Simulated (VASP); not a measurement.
# K (Pm-3m) in VASP: a series of runs

The runs below take K through relaxation of cell and atoms, single point, with r2SCAN.

Everything below comes from runs of VASP 6.6.1. Logs are shortened: lines on timing, memory, paths and dates and some standing lists are left out, and cuts for length are marked.

**1. The cell of the first run**

It takes space group Pm-3m (No. 221, cubic). Conventional cell: a = 4.255 Å, b = 4.255 Å, c = 4.255 Å, α = 90.00°, β = 90.00°, γ = 90.00°. K (site symmetry m-3m) has 6 K at 4.25 Å within 5.6 Å.

This isn't the form of K at room conditions, which is bcc.

**2. Relaxation of cell and atoms, r2SCAN**

File POSCAR:

```
K
1.0
    4.2548496140      0.0000000000      0.0000000000
    0.0000000000      4.2548496140      0.0000000000
    0.0000000000      0.0000000000      4.2548496140
K
1
Direct
    0.0000000000      0.0000000000      0.0000000000
```

File INCAR.step1:

```
  PREC = Accurate
  ENCUT = 550
  ISMEAR = -1
  SIGMA = 0.1
  LREAL = False
  LASPH = True
  NELM = 120
  GGA = PE
  ALGO = Normal
  EDIFF = 1E-5
  LWAVE = True
  LCHARG = False
  GGA_COMPAT = False
  IBRION = 2
  ISIF = 3
  EDIFFG = -0.005
  NELMIN = 4
  NSW = 100
```

File INCAR.step2:

```
  PREC = Accurate
  ENCUT = 550
  EDIFF = 1E-7
  ISMEAR = -1
  SIGMA = 0.1
  LREAL = False
  LASPH = True
  NELM = 120
  ALGO = Normal
  ISIF = 3
  LWAVE = False
  LCHARG = False
  METAGGA = R2SCAN
  LMIXTAU = True
  IBRION = 2
  NSW = 80
  EDIFFG = -0.01
  ISTART = 1
  GGA_COMPAT = False
  NELMIN = 4
```

File KPOINTS:

```
Automatic mesh
0
Gamma
  8 8 8
```

Potentials or basis: VASP PAW PBE potentials, release 64 (K_sv).

Started as:

```bash
$ cat potpaw_PBE.64/K_sv/POTCAR > POTCAR
$ cp INCAR.step1 INCAR
$ mpirun -np 1 vasp_std > vasp.out
$ cp INCAR.step2 INCAR
$ mpirun -np 1 vasp_std > vasp.out
```

OUTCAR:

```text
PREC = Accurate
   ENCUT = 550
   EDIFF = 1E-7
   ISMEAR = -1
   LREAL = False
   LASPH = True
   NELM = 120
   ISIF = 3
   METAGGA = R2SCAN
   IBRION = 2
   NSW = 80
   EDIFFG = -0.01
   ISTART = 1
   NELMIN = 4

 ion  position               nearest neighbor table
   1  0.000  0.000  0.000-

  LATTYP: Found a simple cubic cell.
 ALAT       =     4.2548496140

  Lattice vectors:

 A1 = (   4.2548496140,   0.0000000000,   0.0000000000)
 A2 = (   0.0000000000,   4.2548496140,   0.0000000000)
 A3 = (   0.0000000000,   0.0000000000,   4.2548496140)

Analysis of symmetry for initial positions (statically):
=====================================================================
 Subroutine PRICEL returns:
 Original cell was already a primitive cell.

 Routine SETGRP: Setting up the symmetry group for a
 simple cubic supercell.

 Subroutine GETGRP returns: Found 48 space group operations
 (whereof 48 operations were pure point group operations)
 out of a pool of 48 trial point group operations.

The static configuration has the point symmetry O_h .

Analysis of symmetry for dynamics (positions and initial velocities):
=====================================================================
 Subroutine PRICEL returns:
 Original cell was already a primitive cell.

 Routine SETGRP: Setting up the symmetry group for a
 simple cubic supercell.

 Subroutine GETGRP returns: Found 48 space group operations
 (whereof 48 operations were pure point group operations)
 out of a pool of 48 trial point group operations.

The dynamic configuration has the point symmetry O_h .

 Subroutine INISYM returns: Found 48 space group operations
 (whereof 48 operations are pure point group operations),
 and found     1 'primitive' translations

----------------------------------------------------------------------------------------

                                     Primitive cell

  volume of cell :      77.0287

  direct lattice vectors                    reciprocal lattice vectors
     4.254849614  0.000000000  0.000000000     0.235025933  0.000000000  0.000000000
     0.000000000  4.254849614  0.000000000     0.000000000  0.235025933  0.000000000
     0.000000000  0.000000000  4.254849614     0.000000000  0.000000000  0.235025933

  length of vectors
     4.254849614  4.254849614  4.254849614     0.235025933  0.235025933  0.235025933

  position of ions in fractional coordinates (direct lattice)
     0.000000000  0.000000000  0.000000000

  ion indices of the primitive-cell ions
   primitive index   ion index
                 1           1

----------------------------------------------------------------------------------------

 KPOINTS: Automatic mesh

Automatic generation of k-mesh.
 Grid dimensions read from file:
 generate k-points for:    8    8    8

 Generating k-lattice:

  Cartesian coordinates                     Fractional coordinates (reciprocal lattice)
     0.029378242  0.000000000  0.000000000     0.125000000  0.000000000  0.000000000
     0.000000000  0.029378242  0.000000000     0.000000000  0.125000000  0.000000000
     0.000000000  0.000000000  0.029378242     0.000000000  0.000000000  0.125000000

  Length of vectors
     0.029378242  0.029378242  0.029378242

  Shift w.r.t. Gamma in fractional coordinates (k-lattice)
     0.000000000  0.000000000  0.000000000

 Subroutine IBZKPT returns following result:
 ===========================================

 Found     35 irreducible k-points:

 Following reciprocal coordinates:
            Coordinates               Weight
  0.000000  0.000000  0.000000      1.000000
  0.125000  0.000000  0.000000      6.000000
  0.250000  0.000000  0.000000      6.000000
  0.375000  0.000000  0.000000      6.000000
  0.500000  0.000000  0.000000      3.000000
  0.125000  0.125000  0.000000     12.000000
[... 16 lines left out ...]
  0.375000  0.375000  0.125000     24.000000
  0.500000  0.375000  0.125000     24.000000
 [... further k-points ...]
   k-points           NKPTS =     35   k-points in BZ     NKDIM =     35   number of bands    NBANDS=      8
   number of dos      NEDOS =    301   number of ions     NIONS =      1
   total plane-waves  NPLWV =  46656
   dimension x,y,z NGX =    36 NGY =   36 NGZ =   36
   dimension x,y,z NGXF=    72 NGYF=   72 NGZF=   72
   ions per type =               1
   NGX,Y,Z   is equivalent  to a cutoff of  14.07, 14.07, 14.07 a.u.
   NGXF,Y,Z  is equivalent  to a cutoff of  28.13, 28.13, 28.13 a.u.
 SYSTEM =  unknown system
   PREC   = accura    normal or accurate (medium, high low for compatibility)
   ISTART =      1    job   : 0-new  1-cont  2-samecut
   ICHARG =      0    charge: 1-file 2-atom 10-const
   ISPIN  =      1    spin polarized calculation?
   LNONCOLLINEAR =      F non collinear calculations
   LSORBIT =      F    spin-orbit coupling
   LASPH  =      T    aspherical Exc in radial PAW
   ENCUT  =  550.0 eV  40.42 Ry    6.36 a.u.   8.14  8.14  8.14*2*pi/ulx,y,z
   NELM   =    120;   NELMIN=  4; NELMDL=  0     # of ELM steps
   EDIFF  = 0.1E-06   stopping-criterion for ELM
   LREAL  =      F    real-space projection
   EDIFFG = -.1E-01   stopping-criterion for IOM
   NSW    =     80    number of steps for IOM
   IBRION =      2    ionic relax: 0-MD 1-quasi-New 2-CG
   NFREE  =      1    steps in history (QN), initial steepest desc. (CG)
   ISIF   =      3    stress and relaxation
   ISYM   =      2    0-nonsym 1-usesym 2-fastsym
   POTIM  = 0.5000    time-step for ionic-motion
   TEBEG  =    0.0;   TEEND  =   0.0 temperature during run
   PSTRESS=    0.0 pullay stress
   NELECT =       9.0000    total number of electrons
   NUPDOWN=      -1.0000    fix difference up-down
   EMIN   =  10.00;   EMAX   =-10.00  energy-range for DOS
   EFERMI =   0.00;   METHOD = LEGACY
   ISMEAR =    -1;   SIGMA  =   0.10  broadening in eV -4-tet -1-fermi 0-gaus
   EFERMI_NEDOS =   21; number of points for ismear=-14 and -15
   IALGO  =     38    algorithm
   IMIX   =      4    mixing-type and parameters
     AMIX     =   0.40;   BMIX     =  1.00
     AMIX_MAG =   1.60;   BMIX_MAG =  1.00
  volume/ion in A,a.u.               =      77.03       519.82
  Fermi-wavevector in a.u.,A,eV,Ry     =   0.800334  1.512413  8.715009  0.640535
  Thomas-Fermi vector in A             =   1.907610
   LORBIT       =      0    0 simple, 1 ext, 2 COOP (PROOUT), +10 PAW based schemes
   METAGGA = R2SCAN    functional components
   LHFCALC =     F    Hartree Fock is set to
   AEXX    =    0.0000 exact exchange contribution
   IVDW    =     0    specifies the selected vdW correction
   LEPSILON=     F    determine dielectric tensor
   LRPA    =     F    only Hartree local field effects (RPA)
 conjugate gradient relaxation of ions
 non-spin polarized calculation
  energy-cutoff  :      550.00
  volume of cell :       77.03
 maximum number of plane-waves:      2301
 NGX is ok and might be reduce to    36

--------------------------------------- Ionic step        1  -------------------------------------------

 number of electron       8.9999999 magnetization

 Free energy of the ion-electron system (eV)
  ---------------------------------------------------
  ext. energy  EPLUGINS =         0.00000000
  ---------------------------------------------------
  free energy    TOTEN  =        -5.91713388 eV

  energy without entropy =       -5.89573338  energy(sigma->0) =       -5.90643363

------------------------ aborting loop because EDIFF is reached ----------------------------------------

  FORCE on cell =-STRESS in cart. coord.  units (eV):
  Direction    XX          YY          ZZ          XY          YZ          ZX
  --------------------------------------------------------------------------------------
  -------------------------------------------------------------------------------------
  Total        0.0388448      0.0388448      0.0388448     -0.0000000      0.0000000     -0.0000000
  in kB        0.8079626      0.8079626      0.8079626     -0.0000000      0.0000000     -0.0000000
  external PRESSURE =       0.8079626 kB  Pullay stress =       0.0000000 kB
[... 125 lines left out ...]
  energy  without entropy=       -5.8956406848  energy(sigma->0) =       -5.90656325

--------------------------------------- Ionic step        5  -------------------------------------------

 number of electron       9.0000001 magnetization

 Free energy of the ion-electron system (eV)
  ---------------------------------------------------
  ext. energy  EPLUGINS =         0.00000000
  ---------------------------------------------------
  free energy    TOTEN  =        -5.91764677 eV

  energy without entropy =       -5.89596437  energy(sigma->0) =       -5.90680557

 E-fermi :  -0.1694     XC(G=0):  -5.7108

 val. band max:       -0.3753119496   @ k =   0.3750   0.2500   0.1250
 cond. band min:      -0.1201530415   @ k =   0.5000   0.0000   0.0000
 fundamental gap:      0.2551589081
 Fermi energy:        -0.1693633927

 k-point     1 :       0.0000    0.0000    0.0000
  band No.  band energies     occupation
      1     -34.1008      2.00000
      2     -16.7644      2.00000
      3     -16.7644      2.00000
      4     -16.7644      2.00000
      5      -2.3802      2.00000
      6       3.0281      0.00000
      7       3.0281      0.00000
      8       6.4900      0.00000
[... 243 lines left out ...]
 k-point    24 :       0.5000    0.3750    0.1250
  band No.  band energies     occupation
      1     -34.0924      2.00000
      2     -16.8378      2.00000
      3     -16.8245      2.00000
      4     -16.7624      2.00000
      5       0.7674      0.00017
      6       1.4476      0.00000
      7       2.6150      0.00000
      8       3.2379      0.00000

 [... further k-points ...]

------------------------ aborting loop because EDIFF is reached ----------------------------------------

  FORCE on cell =-STRESS in cart. coord.  units (eV):
  Direction    XX          YY          ZZ          XY          YZ          ZX
  --------------------------------------------------------------------------------------
  -------------------------------------------------------------------------------------
  Total       -0.0001802     -0.0001802     -0.0001802     -0.0000000      0.0000000      0.0000000
  in kB       -0.0036495     -0.0036495     -0.0036495     -0.0000000      0.0000000      0.0000000
  external PRESSURE =      -0.0036495 kB  Pullay stress =       0.0000000 kB
[... 16 lines left out ...]
  FREE ENERGIE OF THE ION-ELECTRON SYSTEM (eV)
  ---------------------------------------------------
  free  energy   TOTEN  =        -5.9176467720 eV

  energy  without entropy=       -5.8959643699  energy(sigma->0) =       -5.90680557

 reached required accuracy - stopping structural energy minimisation
```

Run time: 8.1 min. Hardware: 1 thread of Intel Xeon 8481C, shared host; peak memory 0.23 GiB.

What came out:

| Quantity | Value |
| --- | --- |
| Free energy | -5.9176 eV |
| Relaxed volume | 79.13 Å³/atom |
| Relaxed cell | a = 4.293 Å, b = 4.293 Å, c = 4.293 Å, α = 90.00°, β = 90.00°, γ = 90.00° |
| Space group after relaxing (to 0.1 Å) | Pm-3m (No. 221) |
| Energy gained by relaxing | 0.5 meV/atom |
| Ionic steps | 5 |
| Pressure after relaxing | 0.0 GPa |
| Band gap on the k mesh | zero (an odd number of electrons rules out a gap without spin polarisation) |

The path:
```tsv
step	energy change (eV)	largest force (eV/Å)	pressure (GPa)	volume (Å³)
1	0.0000	0.0000	0.08	77.03
2	-0.0002	0.0000	0.06	77.46
3	-0.0005	0.0000	0.03	78.41
4	-0.0004	0.0000	-0.04	80.32
5	-0.0005	0.0000	0.00	79.13
```

Final structure:
```
K
1.0
     4.29319    0.00000    0.00000
     0.00000    4.29319    0.00000
     0.00000    0.00000    4.29319
K
1
Direct
  0.00000 0.00000 0.00000
```

Caveat: the PAW data sets were made with another functional, which shifts forces and pressure a little.

**3. Single point, r2SCAN (69.90 Å³/atom)**

This run uses another cell than the first one, of 69.90 Å³/atom.

File POSCAR:

```
K
1.0
    4.1193313978      0.0000000000      0.0000000000
    0.0000000000      4.1193313978      0.0000000000
    0.0000000000      0.0000000000      4.1193313978
K
1
Direct
    0.0000000000      0.0000000000      0.0000000000
```

INCAR.step1: that of step 2 with these lines changed.

```diff
@@ -7,2 +7,3 @@
   NELM = 120
+  NBANDS = 10
   GGA = PE
@@ -13,6 +14 @@
   GGA_COMPAT = False
-  IBRION = 2
-  ISIF = 3
-  EDIFFG = -0.005
-  NELMIN = 4
-  NSW = 100
```

File INCAR.step2:

```
  PREC = Accurate
  ENCUT = 550
  EDIFF = 1E-6
  ISMEAR = -1
  SIGMA = 0.1
  LREAL = False
  LASPH = True
  NELM = 120
  ALGO = Normal
  ISIF = 2
  LWAVE = False
  LCHARG = False
  METAGGA = R2SCAN
  LMIXTAU = True
  NBANDS = 10
  ISTART = 1
  GGA_COMPAT = False
```

KPOINTS is that of step 2.

Potentials or basis: VASP PAW PBE potentials, release 64 (K_sv).

Started as:

```bash
$ cat potpaw_PBE.64/K_sv/POTCAR > POTCAR
$ cp INCAR.step1 INCAR
$ mpirun -np 1 vasp_std > vasp.out
$ cp INCAR.step2 INCAR
$ mpirun -np 1 vasp_std > vasp.out
```

Run time: 55 s. Hardware: 1 thread of Intel Xeon 8481C, shared host; peak memory 0.19 GiB.

Results (log left out):

| Property | Result |
| --- | --- |
| Free energy | -5.9053 eV |
| Pressure | 0.4 GPa |
| Band gap on the k mesh | zero (an odd number of electrons rules out a gap without spin polarisation) |

Levels at points of the mesh, in eV from the Fermi level:
```tsv
k point	band 1	band 2	band 3	band 4	band 5	band 6	band 7	band 8
(0.00, 0.00, 0.00)	-33.89	-16.54	-16.54	-16.54	-2.37	3.21	3.21	6.92
(0.50, 0.00, 0.00)	-33.88	-16.66	-16.53	-16.53	0.05	0.15	3.93	5.22
(0.50, 0.50, 0.00)	-33.87	-16.64	-16.64	-16.51	1.01	2.54	2.54	2.70
(0.50, 0.50, 0.50)	-33.87	-16.63	-16.63	-16.63	2.41	2.41	2.41	4.65
```

Caveat: the PAW data sets were made with another functional, which shifts forces and pressure a little.

The gap in the log of VASP goes by the Fermi energy; the results here count the filled bands.